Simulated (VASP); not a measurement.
# HfMg3 in VASP: a series of runs

The runs below take HfMg3 through single point, with PBE.

Program: VASP 6.6.1. These are calculated values, not measurements. Logs are shortened: lines on timing, memory, paths and dates and some standing lists are left out, and cuts for length are marked.

### Step 1. The cell of the first run

The structure is tetragonal, space group P4/mmm (No. 123). The conventional cell has a = 4.435 Å, b = 4.435 Å, c = 4.480 Å, α = 90.00°, β = 90.00°, γ = 90.00°. Within 4.1 Å of Hf (site symmetry 4/mmm) lie 12 Mg at 3.14 to 3.15 Å. Within 4.1 Å of Mg (site symmetry 4/mmm) lie 4 Hf at 3.14 Å and 8 Mg at 3.15 Å. Mg (site symmetry mmm) has 8 Mg at 3.14 to 3.15 Å and 4 Hf at 3.15 Å within 4.1 Å.

### Step 2. Single point, PBE

INCAR

```
SYSTEM = HfMg3
PREC = Accurate
ENCUT = 520
EDIFF = 1E-7
ISMEAR = 0
SIGMA = 0.05
LREAL = .False.
LASPH = .True.
NELM = 100
ALGO = Fast
ISIF = 2
LWAVE = .False.
LCHARG = .False.
GGA = PE
NBANDS = 16
```

KPOINTS

```
regular mesh
0
Gamma
  8 8 8
  0 0 0
```

POSCAR

```
HfMg3
1.0
    4.4795373167      0.0000000000      0.0000000000
    0.0000000000      4.4351854621      0.0000000000
    0.0000000000      0.0000000000      4.4351854621
Hf Mg
1 3
Direct
    0.0000000000      0.0000000000      0.0000000000
    0.0000000000      0.5000000000      0.5000000000
    0.5000000000      0.5000000000      0.0000000000
    0.5000000000      0.0000000000      0.5000000000
```

Potentials or basis: VASP PAW PBE potentials, release 64 (Hf_pv, Mg).

Run with:

```console
cat potpaw_PBE.64/Hf_pv/POTCAR potpaw_PBE.64/Mg/POTCAR > POTCAR
mpirun -np 1 vasp_std > vasp.out
```

OUTCAR:

```text
SYSTEM = HfMg3
   PREC = Accurate
   ENCUT = 520
   EDIFF = 1E-7
   ISMEAR = 0
   LREAL = .False.
   LASPH = .True.
   NELM = 100
   ISIF = 2
   GGA = PE

 ion  position               nearest neighbor table
   1  0.000  0.000  0.000-   2 3.14   2 3.14   2 3.14   2 3.14   4 3.15   4 3.15   3 3.15   3 3.15
                             3 3.15   4 3.15   4 3.15   3 3.15
   2  0.000  0.500  0.500-   1 3.14   1 3.14   1 3.14   1 3.14   3 3.15   4 3.15   4 3.15   3 3.15
                             3 3.15   4 3.15   3 3.15   4 3.15
   3  0.500  0.500  0.000-   4 3.14   4 3.14   4 3.14   4 3.14   2 3.15   1 3.15   1 3.15   2 3.15
                             1 3.15   2 3.15   2 3.15   1 3.15
   4  0.500  0.000  0.500-   3 3.14   3 3.14   3 3.14   3 3.14   2 3.15   2 3.15   1 3.15   1 3.15
                             1 3.15   2 3.15   1 3.15   2 3.15

  LATTYP: Found a simple tetragonal cell.
 ALAT       =     4.4351854621
 C/A-ratio  =     1.0100000000

  Lattice vectors:

 A1 = (   0.0000000000,   4.4351854621,   0.0000000000)
 A2 = (   0.0000000000,   0.0000000000,   4.4351854621)
 A3 = (   4.4795373167,   0.0000000000,   0.0000000000)

Analysis of symmetry for initial positions (statically):
=====================================================================
 Subroutine PRICEL returns:
 Original cell was already a primitive cell.

 Routine SETGRP: Setting up the symmetry group for a
 simple tetragonal supercell.

 Subroutine GETGRP returns: Found 16 space group operations
 (whereof 16 operations were pure point group operations)
 out of a pool of 16 trial point group operations.

The static configuration has the point symmetry D_4h.

Analysis of symmetry for dynamics (positions and initial velocities):
=====================================================================
 Subroutine PRICEL returns:
 Original cell was already a primitive cell.

 Routine SETGRP: Setting up the symmetry group for a
 simple tetragonal supercell.

 Subroutine GETGRP returns: Found 16 space group operations
 (whereof 16 operations were pure point group operations)
 out of a pool of 16 trial point group operations.

The dynamic configuration has the point symmetry D_4h.

 Subroutine INISYM returns: Found 16 space group operations
 (whereof 16 operations are pure point group operations),
 and found     1 'primitive' translations

----------------------------------------------------------------------------------------

                                     Primitive cell

  volume of cell :      88.1164
[... 92 lines left out ...]
   NELM   =    100;   NELMIN=  2; NELMDL= -5     # of ELM steps
   EDIFF  = 0.1E-06   stopping-criterion for ELM
   LREAL  =      F    real-space projection
   EDIFFG = 0.1E-05   stopping-criterion for IOM
   NSW    =      0    number of steps for IOM
   IBRION =     -1    ionic relax: 0-MD 1-quasi-New 2-CG
   NFREE  =      0    steps in history (QN), initial steepest desc. (CG)
   ISIF   =      2    stress and relaxation
   ISYM   =      2    0-nonsym 1-usesym 2-fastsym
   POTIM  = 0.5000    time-step for ionic-motion
   TEBEG  =    0.0;   TEEND  =   0.0 temperature during run
   PSTRESS=    0.0 pullay stress
   NELECT =      16.0000    total number of electrons
   NUPDOWN=      -1.0000    fix difference up-down
   EMIN   =  10.00;   EMAX   =-10.00  energy-range for DOS
   EFERMI =   0.00;   METHOD = LEGACY
   ISMEAR =     0;   SIGMA  =   0.05  broadening in eV -4-tet -1-fermi 0-gaus
   EFERMI_NEDOS =   21; number of points for ismear=-14 and -15
   IALGO  =     68    algorithm
   IMIX   =      4    mixing-type and parameters
     AMIX     =   0.40;   BMIX     =  1.00
     AMIX_MAG =   1.60;   BMIX_MAG =  1.00
  volume/ion in A,a.u.               =      22.03       148.66
  Fermi-wavevector in a.u.,A,eV,Ry     =   0.927035  1.751841 11.692752  0.859393
  Thomas-Fermi vector in A             =   2.053061
   LORBIT       =      0    0 simple, 1 ext, 2 COOP (PROOUT), +10 PAW based schemes
   GGA     = PE    functional components
   LHFCALC =     F    Hartree Fock is set to
   AEXX    =    0.0000 exact exchange contribution
   IVDW    =     0    specifies the selected vdW correction
   LEPSILON=     F    determine dielectric tensor
   LRPA    =     F    only Hartree local field effects (RPA)
 non-spin polarized calculation
 RMM-DIIS sequential band-by-band and
 Gauss-broadening in eV      SIGMA  =   0.05
  energy-cutoff  :      520.00
  volume of cell :       88.12
 maximum number of plane-waves:      2400
 NGX is ok and might be reduce to    36
   NGX = 17   NGY = 17   NGZ = 17

 number of electron      15.9999998 magnetization

 Free energy of the ion-electron system (eV)
  ---------------------------------------------------
  ext. energy  EPLUGINS =         0.00000000
  ---------------------------------------------------
  free energy    TOTEN  =       -13.88055019 eV

  energy without entropy =      -13.87709220  energy(sigma->0) =      -13.87882120

 E-fermi :   3.0014     XC(G=0):  -9.3442

 val. band max:        2.9765047698   @ k =   0.0000   0.2500   0.0000
 cond. band min:       3.0063964559   @ k =   0.0000   0.2500   0.1250
 fundamental gap:      0.0298916861
 Fermi energy:         3.0013729023

 k-point     1 :       0.0000    0.0000    0.0000
  band No.  band energies     occupation
      1     -28.0607      2.00000
      2     -28.0586      2.00000
      3     -28.0586      2.00000
      4      -3.8155      2.00000
      5       1.8108      2.00000
      6       1.8540      2.00000
[... 433 lines left out ...]
      3     -28.0575      2.00000
      4      -0.8525      2.00000
      5      -0.7583      2.00000
      6       0.8210      2.00000
[... 8 lines left out ...]
     15       7.9894      0.00000
     16       8.5737      0.00000

 [... further k-points ...]
[... 5 lines left out ...]
  --------------------------------------------------------------------------------------
  -------------------------------------------------------------------------------------
  Total       -0.3261717     -0.3958105     -0.3958105      0.0000000      0.0000000     -0.0000000
  in kB       -5.9306198     -7.1968291     -7.1968291      0.0000000      0.0000000     -0.0000000
  external PRESSURE =      -6.7747593 kB  Pullay stress =       0.0000000 kB

 VOLUME and BASIS-vectors are now :
 -----------------------------------------------------------------------------
  energy-cutoff  :      520.00
  volume of cell :       88.12
      direct lattice vectors                 reciprocal lattice vectors
     4.479537317  0.000000000  0.000000000     0.223237341  0.000000000  0.000000000
     0.000000000  4.435185462  0.000000000     0.000000000  0.225469715  0.000000000
     0.000000000  0.000000000  4.435185462     0.000000000  0.000000000  0.225469715

 POSITION                                       TOTAL-FORCE (eV/Angst)
 -----------------------------------------------------------------------------------
      0.00000      0.00000      0.00000         0.000000      0.000000      0.000000
      0.00000      2.21759      2.21759         0.000000      0.000000      0.000000
      2.23977      2.21759      0.00000         0.000000      0.000000      0.000000
      2.23977      0.00000      2.21759         0.000000      0.000000      0.000000
 -----------------------------------------------------------------------------------
    total drift:                                0.000000     -0.000000     -0.000000

  FREE ENERGIE OF THE ION-ELECTRON SYSTEM (eV)
  ---------------------------------------------------
  free  energy   TOTEN  =       -13.8805501929 eV

  energy  without entropy=      -13.8770922001  energy(sigma->0) =      -13.87882120
```

OSZICAR:

```text
N       E                     dE             d eps       ncg     rms          rms(c)
DAV:   1     0.232635333669E+02    0.23264E+02   -0.69632E+03  2544   0.810E+02
DAV:   2    -0.131917333579E+02   -0.36455E+02   -0.34259E+02  3304   0.152E+02
DAV:   3    -0.145135946451E+02   -0.13219E+01   -0.12998E+01  3024   0.191E+01
DAV:   4    -0.145289634493E+02   -0.15369E-01   -0.15364E-01  2896   0.256E+00
DAV:   5    -0.145291865397E+02   -0.22309E-03   -0.22305E-03  3088   0.286E-01    0.318E+01
RMM:   6    -0.139576253702E+02    0.57156E+00   -0.91481E-01  2866   0.402E+00    0.192E+01
RMM:   7    -0.139151712178E+02    0.42454E-01   -0.74677E-01  2913   0.415E+00    0.302E+00
RMM:   8    -0.138817907842E+02    0.33380E-01   -0.67938E-02  2628   0.150E+00    0.699E-01
RMM:   9    -0.138813385000E+02    0.45228E-03   -0.79164E-03  3164   0.543E-01    0.259E-01
RMM:  10    -0.138805094368E+02    0.82906E-03   -0.22740E-03  2822   0.247E-01    0.650E-02
RMM:  11    -0.138805561771E+02   -0.46740E-04   -0.44049E-04  3264   0.109E-01    0.648E-02
RMM:  12    -0.138805485688E+02    0.76082E-05   -0.10936E-04  3005   0.455E-02    0.158E-02
RMM:  13    -0.138805499839E+02   -0.14151E-05   -0.22383E-05  3387   0.218E-02    0.119E-02
RMM:  14    -0.138805503073E+02   -0.32343E-06   -0.28936E-06  3183   0.719E-03    0.148E-02
RMM:  15    -0.138805499842E+02    0.32311E-06   -0.52640E-07  2603   0.325E-03    0.122E-02
RMM:  16    -0.138805502847E+02   -0.30047E-06   -0.10590E-07  1867   0.166E-03    0.117E-02
RMM:  17    -0.138805501690E+02    0.11565E-06   -0.20384E-08  1517   0.758E-04    0.947E-03
RMM:  18    -0.138805501929E+02   -0.23916E-07   -0.80658E-09  1225   0.480E-04
   1 F= -.13880550E+02 E0= -.13878821E+02  d E =-.345799E-02
```

stdout:

```text
POSCAR found type information on POSCAR HfMg
 POSCAR found :  2 types and       4 ions
 scaLAPACK will be used
 LDA part: xc-table for (Slater+PW92), standard interpolation
 POSCAR, INCAR and KPOINTS ok, starting setup
 FFT: planning ... GRIDC
 FFT: planning ... GRID_SOFT
 FFT: planning ... GRID
 WAVECAR not read
 entering main loop
```

Run time: 89 s. Hardware: 1 thread of Intel Xeon Platinum 8124M at 3.00GHz (Skylake/Cascade Lake), shared host; peak memory 0.28 GiB.

Results:

```yaml
Free_energy: -13.8806 eV
Pressure: -0.7 GPa
Band_gap_on_the_k_mesh: zero (band 8 reaches 3.66 eV, above the bottom of band 9 at 2.18 eV)
```

Stress tensor (GPa, compression positive):
```
-0.59  0.00  0.00
 0.00 -0.72  0.00
 0.00  0.00 -0.72
```

Levels at points of the mesh, in eV from the Fermi level:
```
           k point  band 5  band 6  band 7  band 8  band 9  band 10  band 11  band 12
(0.00, 0.00, 0.00)   -1.19   -1.15    0.52    0.65    0.65     1.25     1.25     1.28
(0.50, 0.00, 0.00)   -4.63   -0.68   -0.26   -0.26    1.48     1.87     2.71     2.71
(0.00, 0.50, 0.00)   -4.58   -0.69   -0.33   -0.26    1.46     1.96     2.61     2.74
(0.50, 0.50, 0.00)   -3.12   -2.62   -2.60    0.25    0.28     1.50     2.31     2.33
(0.00, 0.50, 0.50)   -3.10   -2.57   -2.57    0.21    0.21     1.53     2.26     2.37
(0.50, 0.50, 0.50)   -2.17   -2.17   -1.40   -0.81   -0.79    -0.79    -0.27     2.36
```

Caveat: spin-orbit coupling is left out, which moves the levels of the heavy elements.

### Step 3. Single point, PBE (atom 4 (Mg) moved 0.12 Å along x)

INCAR

```
ALGO = Fast
EDIFF = 1E-6
ENCUT = 520
GGA = PE
ISIF = 2
ISMEAR = 0
LASPH = T
LCHARG = F
LREAL = F
LWAVE = F
NBANDS = 16
NELM = 80
PREC = Accurate
SIGMA = 0.05
```

KPOINTS

```
k-points
0
Gamma
  8 8 8
```

POSCAR

```
HfMg3
1.0
    4.4351854621      0.0000000000      0.0000000000
    0.0000000000      4.4351854621      0.0000000000
    0.0000000000      0.0000000000      4.4351854621
Hf Mg
1 3
Direct
    0.0000000000      0.0000000000      0.0000000000
    0.0000000000      0.5000000000      0.5000000000
    0.5000000000      0.5000000000      0.0000000000
    0.5270563657      0.0000000000      0.5000000000
```

Potentials or basis: VASP PAW PBE potentials, release 64 (Hf_pv, Mg).

Run with:

```console
cat potpaw_PBE.64/Hf_pv/POTCAR potpaw_PBE.64/Mg/POTCAR > POTCAR
mpirun -np 1 vasp_std > vasp.out
```

Wall time 2 min (1 thread of Intel Xeon Platinum 8124M at 3.00GHz (Skylake/Cascade Lake), shared host); peak memory 0.34 GiB.

The run converged. Its results:

```yaml
Free_energy: -13.8506 eV
Pressure: 0.0 GPa
Largest_force: 0.532 eV/Å
Band_gap_on_the_k_mesh: zero (band 8 reaches 3.67 eV, above the bottom of band 9 at 2.24 eV)
```

Forces on the atoms (eV/Å):
```
Hf   0.336  0.000  0.000
Mg   0.169  0.000  0.000
Mg   0.027  0.000  0.000
Mg  -0.532  0.000  0.000
```

Stress tensor (GPa, compression positive):
```
 0.00  0.00  0.00
 0.00 -0.03  0.00
 0.00  0.00  0.08
```

Levels at points of the mesh, in eV from the Fermi level:
| k point | band 5 | band 6 | band 7 | band 8 | band 9 | band 10 | band 11 | band 12 |
| --- | --- | --- | --- | --- | --- | --- | --- | --- |
| (0.00, 0.00, 0.00) | -1.19 | -1.18 | 0.61 | 0.61 | 0.63 | 1.26 | 1.27 | 1.28 |
| (0.50, 0.00, 0.00) | -4.60 | -0.71 | -0.29 | -0.29 | 1.48 | 1.95 | 2.70 | 2.71 |
| (0.00, 0.50, 0.00) | -4.62 | -0.71 | -0.29 | -0.29 | 1.46 | 1.96 | 2.73 | 2.73 |
| (0.00, 0.00, 0.50) | -4.62 | -0.70 | -0.30 | -0.29 | 1.48 | 1.94 | 2.71 | 2.72 |
| (0.50, 0.50, 0.00) | -3.15 | -2.61 | -2.58 | 0.24 | 0.24 | 1.53 | 2.31 | 2.37 |
| (0.00, 0.50, 0.50) | -3.13 | -2.61 | -2.60 | 0.24 | 0.26 | 1.52 | 2.31 | 2.36 |
| (0.50, 0.00, 0.50) | -3.13 | -2.60 | -2.60 | 0.24 | 0.25 | 1.52 | 2.31 | 2.36 |
| (0.50, 0.50, 0.50) | -2.19 | -2.19 | -1.40 | -0.80 | -0.80 | -0.79 | -0.24 | 2.41 |

Caveat: the cell differs from its parent crystal (atom 4 (Mg) moved 0.12 Å along x); spin-orbit coupling is left out, which moves the levels of the heavy elements.

### Step 4. Single point, PBE (atoms moved at random and the cell strained at random)

INCAR

```
SYSTEM = HfMg3
PREC = Accurate ; ENCUT = 520
EDIFF = 1E-6 ; ISMEAR = 0
SIGMA = 0.05 ; LREAL = .False.
LASPH = .True. ; NELM = 80
ALGO = Fast ; ISIF = 2
LWAVE = .False. ; LCHARG = .False.
GGA = PE ; NBANDS = 16
```

KPOINTS

```
regular mesh
0
Gamma
  8 8 8
  0 0 0
```

POSCAR

```
HfMg3
1.0
    4.3709072429      0.0085697994     -0.0048602075
    0.0085697994      4.3367510413      0.0573338440
   -0.0048602075      0.0573338440      4.5091943928
Hf Mg
1 3
Direct
   -0.0015697490      0.0007246261      0.0014344627
    0.0086546382      0.4867682374      0.4984942213
    0.5025507433      0.5047162962      0.0075277463
    0.4903643675      0.0077908403      0.4925435697
```

Potentials or basis: VASP PAW PBE potentials, release 64 (Hf_pv, Mg).

Run with:

```console
cat potpaw_PBE.64/Hf_pv/POTCAR potpaw_PBE.64/Mg/POTCAR > POTCAR
mpirun -np 1 vasp_std > vasp.out
```

OUTCAR:

```text
SYSTEM = HfMg3
   PREC = Accurate
   ENCUT = 520
   EDIFF = 1E-6
   ISMEAR = 0
   LREAL = .False.
   LASPH = .True.
   NELM = 80
   ISIF = 2
   GGA = PE

 ion  position               nearest neighbor table
   1  0.998  0.001  0.001-   2 3.06   3 3.06   3 3.07   3 3.07   4 3.08   3 3.11   2 3.12   2 3.12
                             4 3.14   4 3.15   4 3.19   2 3.22
   2  0.009  0.487  0.498-   4 2.95   1 3.06   4 3.08   4 3.09   3 3.10   1 3.12   1 3.12   3 3.13
                             3 3.15   4 3.19   3 3.19   1 3.22
   3  0.503  0.505  0.008-   4 3.03   1 3.06   1 3.07   1 3.07   2 3.10   1 3.11   2 3.13   4 3.13
                             4 3.15   2 3.15   2 3.19   4 3.21
   4  0.490  0.008  0.493-   2 2.95   3 3.03   2 3.08   1 3.08   2 3.09   3 3.13   1 3.14   3 3.15
[... 667 lines left out ...]
  Total        0.7135215      0.7850316      0.5194711     -0.1754413     -0.7582926      0.0574768
  in kB       13.3769724     14.7176309      9.7389512     -3.2891422    -14.2163339      1.0775656
  external PRESSURE =      12.6111848 kB  Pullay stress =       0.0000000 kB

 VOLUME and BASIS-vectors are now :
 -----------------------------------------------------------------------------
  energy-cutoff  :      520.00
  volume of cell :       85.46
      direct lattice vectors                 reciprocal lattice vectors
     4.370907243  0.008569799 -0.004860207     0.228786628 -0.000455439  0.000252387
     0.008569799  4.336751041  0.057333844    -0.000455439  0.230627040 -0.002932885
    -0.004860207  0.057333844  4.509194393     0.000252387 -0.002932885  0.221806667

 POSITION                                       TOTAL-FORCE (eV/Angst)
 -----------------------------------------------------------------------------------
      4.36405      0.01178      0.00166         0.006205     -0.073747     -0.104945
      0.03958      2.13965      2.27567        -0.220461      0.343836      0.076536
      2.20089      2.19357      0.06044        -0.039743     -0.046799     -0.195146
      2.14101      0.06623      2.21904         0.253999     -0.223290      0.223555
 -----------------------------------------------------------------------------------
    total drift:                                0.000047      0.000010      0.000141

  FREE ENERGIE OF THE ION-ELECTRON SYSTEM (eV)
  ---------------------------------------------------
  free  energy   TOTEN  =       -13.8352524671 eV

  energy  without entropy=      -13.8319317923  energy(sigma->0) =      -13.83359213
```

OSZICAR:

```text
N       E                     dE             d eps       ncg     rms          rms(c)
DAV:   1     0.239428053423E+02    0.23943E+02   -0.69791E+03  8760   0.814E+02
DAV:   2    -0.131275090332E+02   -0.37070E+02   -0.34846E+02 11232   0.154E+02
DAV:   3    -0.144524681415E+02   -0.13250E+01   -0.13062E+01 10704   0.193E+01
DAV:   4    -0.144676744890E+02   -0.15206E-01   -0.15200E-01 10048   0.257E+00
DAV:   5    -0.144678886995E+02   -0.21421E-03   -0.21420E-03 10984   0.285E-01    0.331E+01
RMM:   6    -0.139148132954E+02    0.55308E+00   -0.86317E-01  9885   0.395E+00    0.199E+01
RMM:   7    -0.138657223134E+02    0.49091E-01   -0.72081E-01 10066   0.411E+00    0.296E+00
RMM:   8    -0.138361981059E+02    0.29524E-01   -0.58253E-02  9192   0.146E+00    0.690E-01
RMM:   9    -0.138355639053E+02    0.63420E-03   -0.58858E-03 11480   0.491E-01    0.197E-01
RMM:  10    -0.138352305379E+02    0.33337E-03   -0.12997E-03 10282   0.188E-01    0.602E-02
RMM:  11    -0.138352495367E+02   -0.18999E-04   -0.25461E-04 11899   0.847E-02    0.452E-02
RMM:  12    -0.138352513098E+02   -0.17731E-05   -0.48062E-05 12150   0.308E-02    0.216E-02
RMM:  13    -0.138352532979E+02   -0.19880E-05   -0.70697E-06 10394   0.152E-02    0.127E-02
RMM:  14    -0.138352524671E+02    0.83073E-06   -0.35789E-06  9515   0.643E-03
   1 F= -.13835252E+02 E0= -.13833592E+02  d E =-.332067E-02
```

It took 3.6 min on 1 thread of Intel Xeon Platinum 8124M at 3.00GHz (Skylake/Cascade Lake), shared host; peak memory 0.49 GiB.

What came out:

```yaml
Free_energy: -13.8353 eV
Pressure: 1.3 GPa
Largest_force: 0.416 eV/Å
Band_gap_on_the_k_mesh: zero (band 8 reaches 3.91 eV, above the bottom of band 9 at 2.27 eV)
```

Forces in eV/Å, atoms in the order of the input:
```
Hf   0.006 -0.074 -0.105
Mg  -0.220  0.344  0.077
Mg  -0.040 -0.047 -0.195
Mg   0.254 -0.223  0.224
```

Stress tensor (GPa, compression positive):
```
 1.34 -0.33  0.11
-0.33  1.47 -1.42
 0.11 -1.42  0.97
```

Levels at points of the mesh, in eV from the Fermi level:
```
           k point  band 6  band 7  band 8  band 9  band 10  band 11
(0.00, 0.00, 0.00)   -1.12    0.34    0.76    0.88     1.26     1.28
(0.50, 0.00, 0.00)   -0.73   -0.46   -0.17    1.50     2.09     2.50
(0.00, 0.50, 0.00)   -0.74   -0.45   -0.23    1.50     2.18     2.45
(0.50, 0.50, 0.00)   -2.51   -2.48    0.12    0.15     1.66     2.22
(0.00, 0.00, 0.50)   -0.70   -0.23   -0.16    1.55     1.79     2.81
(0.50, 0.00, 0.50)   -2.68   -2.63    0.30    0.39     1.51     2.38
(0.00, 0.50, 0.50)   -2.72   -2.51    0.24    0.37     1.52     2.39
(0.50, 0.50, 0.50)   -2.12   -1.42   -0.88   -0.75    -0.67    -0.17
```

Caveat: the cell differs from its parent crystal (atoms moved at random and the cell strained at random); spin-orbit coupling is left out, which moves the levels of the heavy elements.

(Part 1 of 2 ends here.)
